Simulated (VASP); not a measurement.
# W (P4_2/mmc) in VASP: further runs, part 2 of 2

VASP 6.6.1. Earlier steps stand in the parts before.

### 4 Single point, PBEsol (strain +0.040 along x and y, +0.000 along z)

Contents of INCAR:

```
SYSTEM = W
PREC = Accurate ; ENCUT = 520
EDIFF = 1E-6 ; ISMEAR = 0
SIGMA = 0.15 ; LREAL = .FALSE.
LASPH = .TRUE. ; NELM = 60
ALGO = Fast ; ISIF = 2
LWAVE = .FALSE. ; LCHARG = .FALSE.
GGA = PS ; NBANDS = 66
```

Contents of KPOINTS:

```
regular mesh
0
G
  8 8 8
  0 0 0
```

Contents of POSCAR:

```
W
1.0
    5.2333251514      0.0000000000      0.0000000000
    0.0000000000      5.2333251514      0.0000000000
    0.0000000000      0.0000000000      5.0320434148
W
8
Direct
    0.0000000000      0.0000000000      0.0000000000
    0.5000000000      0.5000000000      0.5000000000
    0.0000000000      0.5000000000      0.2500000000
    0.0000000000      0.5000000000      0.7500000000
    0.2500000000      0.0000000000      0.5000000000
    0.7500000000      0.0000000000      0.5000000000
    0.5000000000      0.7500000000      0.0000000000
    0.5000000000      0.2500000000      0.0000000000
```

Potentials or basis: VASP PAW PBE potentials, release 64 (W_sv).

Command:

```console
$ cat potpaw_PBE.64/W_sv/POTCAR > POTCAR
$ mpirun -np 1 vasp_std > vasp.out
```

OUTCAR:

```text
SYSTEM = W
   PREC = Accurate
   ENCUT = 520
   EDIFF = 1E-6
   ISMEAR = 0
   LREAL = .FALSE.
   LASPH = .TRUE.
   NELM = 60
   ISIF = 2
   GGA = PS

 ion  position               nearest neighbor table
   1  0.000  0.000  0.000-   5 2.84   6 2.84   5 2.84   6 2.84   3 2.90   4 2.90   3 2.90   4 2.90
                             7 2.93   8 2.93   7 2.93   8 2.93
   2  0.500  0.500  0.500-   7 2.84   8 2.84   7 2.84   8 2.84   3 2.90   4 2.90   3 2.90   4 2.90
                             5 2.93   6 2.93   5 2.93   6 2.93
   3  0.000  0.500  0.250-   4 2.52   4 2.52   1 2.90   2 2.90   1 2.90   2 2.90   8 3.18   5 3.18
                             6 3.18   5 3.18   6 3.18   7 3.18   7 3.18   8 3.18
   4  0.000  0.500  0.750-   3 2.52   3 2.52   1 2.90   2 2.90   1 2.90   2 2.90   8 3.18   5 3.18
                             6 3.18   5 3.18   6 3.18   7 3.18   7 3.18   8 3.18
   5  0.250  0.000  0.500-   6 2.62   6 2.62   1 2.84   1 2.84   2 2.93   2 2.93   7 3.12   8 3.12
                             8 3.12   7 3.12   3 3.18   3 3.18   4 3.18   4 3.18
   6  0.750  0.000  0.500-   5 2.62   5 2.62   1 2.84   1 2.84   2 2.93   2 2.93   7 3.12   8 3.12
                             8 3.12   7 3.12   3 3.18   3 3.18   4 3.18   4 3.18
   7  0.500  0.750  0.000-   8 2.62   8 2.62   2 2.84   2 2.84   1 2.93   1 2.93   5 3.12   6 3.12
                             5 3.12   6 3.12   3 3.18   4 3.18   3 3.18   4 3.18
   8  0.500  0.250  0.000-   7 2.62   7 2.62   2 2.84   2 2.84   1 2.93   1 2.93   5 3.12   6 3.12
                             5 3.12   6 3.12   3 3.18   4 3.18   3 3.18   4 3.18

  LATTYP: Found a simple tetragonal cell.
 ALAT       =     5.2333251514
 C/A-ratio  =     0.9615384615

  Lattice vectors:

 A1 = (   5.2333251514,   0.0000000000,   0.0000000000)
 A2 = (   0.0000000000,   5.2333251514,   0.0000000000)
 A3 = (   0.0000000000,   0.0000000000,   5.0320434148)

Analysis of symmetry for initial positions (statically):
=====================================================================
 Subroutine PRICEL returns:
 Original cell was already a primitive cell.

 Routine SETGRP: Setting up the symmetry group for a
 simple tetragonal supercell.

 Subroutine GETGRP returns: Found 16 space group operations
 (whereof  8 operations were pure point group operations)
 out of a pool of 16 trial point group operations.

The static configuration has the point symmetry D_2h.
[... 155 lines left out ...]
   IVDW    =     0    specifies the selected vdW correction
   LEPSILON=     F    determine dielectric tensor
   LRPA    =     F    only Hartree local field effects (RPA)
 non-spin polarized calculation
 RMM-DIIS sequential band-by-band and
 Gauss-broadening in eV      SIGMA  =   0.15
  energy-cutoff  :      520.00
  volume of cell :      137.82
 maximum number of plane-waves:      3740
 NGX is ok and might be reduce to    40

 number of electron     112.0000003 magnetization

 Free energy of the ion-electron system (eV)
  ---------------------------------------------------
  ext. energy  EPLUGINS =         0.00000000
  ---------------------------------------------------
  free energy    TOTEN  =      -108.83349098 eV

  energy without entropy =     -108.80461494  energy(sigma->0) =     -108.81905296

 E-fermi :   9.8989     XC(G=0): -13.2799

 val. band max:        9.8838467576   @ k =   0.3750   0.2500   0.5000
 cond. band min:       9.9065575528   @ k =   0.3750   0.0000   0.0000
 fundamental gap:      0.0227107952
 Fermi energy:         9.8988855480

 k-point     1 :       0.0000    0.0000    0.0000
  band No.  band energies     occupation
      1     -64.2257      2.00000
      2     -64.1705      2.00000
      3     -64.1486      2.00000
      4     -64.0586      2.00000
      5     -64.0568      2.00000
      6     -64.0568      2.00000
[... 1645 lines left out ...]
     65      12.5014      0.00000
     66      12.7746      0.00000

 [... further k-points ...]
[... 5 lines left out ...]
  --------------------------------------------------------------------------------------
  -------------------------------------------------------------------------------------
  Total      -21.6195119    -21.6195119     -8.8367964     -0.0000000      0.0000000      0.0000000
  in kB     -251.3371293   -251.3371293   -102.7319694     -0.0000000      0.0000000      0.0000000
  external PRESSURE =    -201.8020760 kB  Pullay stress =       0.0000000 kB

 VOLUME and BASIS-vectors are now :
 -----------------------------------------------------------------------------
  energy-cutoff  :      520.00
  volume of cell :      137.82
      direct lattice vectors                 reciprocal lattice vectors
     5.233325151  0.000000000  0.000000000     0.191083101  0.000000000  0.000000000
     0.000000000  5.233325151  0.000000000     0.000000000  0.191083101  0.000000000
     0.000000000  0.000000000  5.032043415     0.000000000  0.000000000  0.198726425

 POSITION                                       TOTAL-FORCE (eV/Angst)
 -----------------------------------------------------------------------------------
      0.00000      0.00000      0.00000        -0.000000     -0.000000      0.000000
      2.61666      2.61666      2.51602        -0.000000     -0.000000      0.000000
      0.00000      2.61666      1.25801        -0.000000     -0.000000     -0.000000
      0.00000      2.61666      3.77403        -0.000000     -0.000000     -0.000000
      1.30833      0.00000      2.51602         0.006675     -0.000000     -0.000000
      3.92499      0.00000      2.51602        -0.006675     -0.000000      0.000000
      2.61666      3.92499      0.00000        -0.000000      0.006675     -0.000000
      2.61666      1.30833      0.00000        -0.000000     -0.006675      0.000000
 -----------------------------------------------------------------------------------
    total drift:                                0.000000     -0.000000      0.000000

  FREE ENERGIE OF THE ION-ELECTRON SYSTEM (eV)
  ---------------------------------------------------
  free  energy   TOTEN  =      -108.8334909761 eV

  energy  without entropy=     -108.8046149372  energy(sigma->0) =     -108.81905296
```

stdout:

```text
POSCAR found type information on POSCAR W
 POSCAR found :  1 types and       8 ions
 scaLAPACK will be used
 -----------------------------------------------------------------------------
|                                                                             |
|                                                                             |
|     You enforced a specific xc type in the INCAR file but a different       |
|     I HOPE YOU KNOW WHAT YOU ARE DOING!                                     |
|                                                                             |
 -----------------------------------------------------------------------------

 LDA part: xc-table for (Slater+PW92), standard interpolation
 POSCAR, INCAR and KPOINTS ok, starting setup
 FFT: planning ... GRIDC
 FFT: planning ... GRID_SOFT
 FFT: planning ... GRID
 WAVECAR not read
 entering main loop
```

Wall time 12 min (1 thread of Intel Xeon Platinum 8488C (Sapphire Rapids), shared host); peak memory 0.55 GiB.

What came out:

```
Free energy            : -108.8335 eV
Pressure               : -20.2 GPa
Largest force          : 0.007 eV/Å
Band gap on the k mesh : zero (bands 56 and 57 overlap by 0.83 eV)
```

Forces on the atoms (eV/Å):
```
W    0.000  0.000  0.000
W    0.000  0.000  0.000
W    0.000  0.000  0.000
W    0.000  0.000  0.000
W    0.007  0.000  0.000
W   -0.007  0.000  0.000
W    0.000  0.007  0.000
W    0.000 -0.007  0.000
```

Stress tensor (GPa, compression positive):
```
-25.13   0.00   0.00
  0.00 -25.13   0.00
  0.00   0.00 -10.27
```

Caveat: the cell differs from its parent crystal (strain +0.040 along x and y, +0.000 along z); the stress differs along the axes, from -25 to -10 GPa; the PAW data sets were made with another functional, which shifts forces and pressure a little; spin-orbit coupling is left out, which moves the levels of the heavy elements.

### 5 Overview

```tsv
cell	further INCAR settings	gap on the mesh (eV)	pressure (GPa)	largest force (eV/Å)
a = 5.032, b = 5.032, c = 4.831 Å, 8 atoms	ALGO = Fast; EDIFF = 1e-06; NBANDS = 66	none	15.8	0.08
a = 5.032, b = 5.032, c = 5.233 Å, 8 atoms	ALGO = Fast; EDIFF = 1e-07; NBANDS = 66	none	-10.4	0.02
a = 5.233, b = 5.233, c = 5.032 Å, 8 atoms	ALGO = Fast; EDIFF = 1e-06; NBANDS = 66	none	-20.2	0.01
```

Alike in all rows: task single point; level PBEsol; potentials or basis VASP PAW PBE potentials, release 64 (W_sv); no spin polarisation; k mesh 8 × 8 × 8; cutoff (eV) 520; smearing gaussian 0.15 eV.

Caveats: the PAW data sets were made with another functional, which shifts forces and pressure a little; spin-orbit coupling is left out, which moves the levels of the heavy elements; the stress differs along the axes, from 8 to 31 GPa (at least some runs); the stress differs along the axes, from -21 to -5 GPa (at least some runs); the stress differs along the axes, from -25 to -10 GPa (at least some runs).

Total energies depend on the potentials used, so only differences within one code and one set of settings carry meaning.

The gap in the log of VASP goes by the Fermi energy; the results here count the filled bands.